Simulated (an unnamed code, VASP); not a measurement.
# Nb2SiB2: VASP beside the unnamed code

```
CELL_PARAMETERS angstrom
4.06750 0.00000 0.00000
-2.03375 3.52256 0.00000
0.00000 0.00000 4.61788
ATOMIC_POSITIONS crystal
Nb 0.33333 0.66667 0.25788
Nb 0.66667 0.33333 0.74212
Si 0.00000 0.00000 0.00000
B 0.33333 0.66667 0.75141
B 0.66667 0.33333 0.24859
```

Change from the starting cell: species swapped into the TbAl2Si2 type (P-3m1, No. 164).

Alike in both runs: functional PBE; k mesh 12 × 12 × 8; occupations gaussian, width 0.1 eV; no spin polarisation.

The unnamed code relaxed the structure, and its values are those at the end. VASP's run is a single point on that final structure, the one shown.

|  | VASP | unnamed code |
| --- | --- | --- |
| version | VASP 6.6.1 | unnamed code |
| potentials or method | VASP PAW PBE potentials, release 64 (Nb_sv, Si, B) | scalar-relativistic, plane waves, PAW |
| plane-wave cutoff (eV) | 520 | 420 |
| valence electrons in the cell | 36 | 36 |

```tsv
	VASP	unnamed code	unnamed code less VASP
gap on the k mesh at the Fermi level (eV)	none	none	-
pressure (GPa)	-0.2	0.0	+0.25
```

A gap of «none» marks a metal or a gap that the smearing closes.

Cost of the runs:

|  | VASP | unnamed code |
| --- | --- | --- |
| wall time | not given | 80 s |
| run on | 1 core | 1 thread |
| processor | Intel Xeon Platinum 8488C (Sapphire Rapids) | Intel Xeon Platinum 8259CL (Skylake/Cascade Lake) |
| launch command | `mpirun -np 1 vasp_std > vasp.out` | `dft run input.yaml --threads 1 --pin off --max-ram 2560MiB --backend cpu --events-out ev --progress --plain --runs-dir out` |

Each run was timed once on a host shared with other jobs, which can slow it. The unnamed code's time covers its whole relaxation, of 5 steps. The unnamed code was a development build.
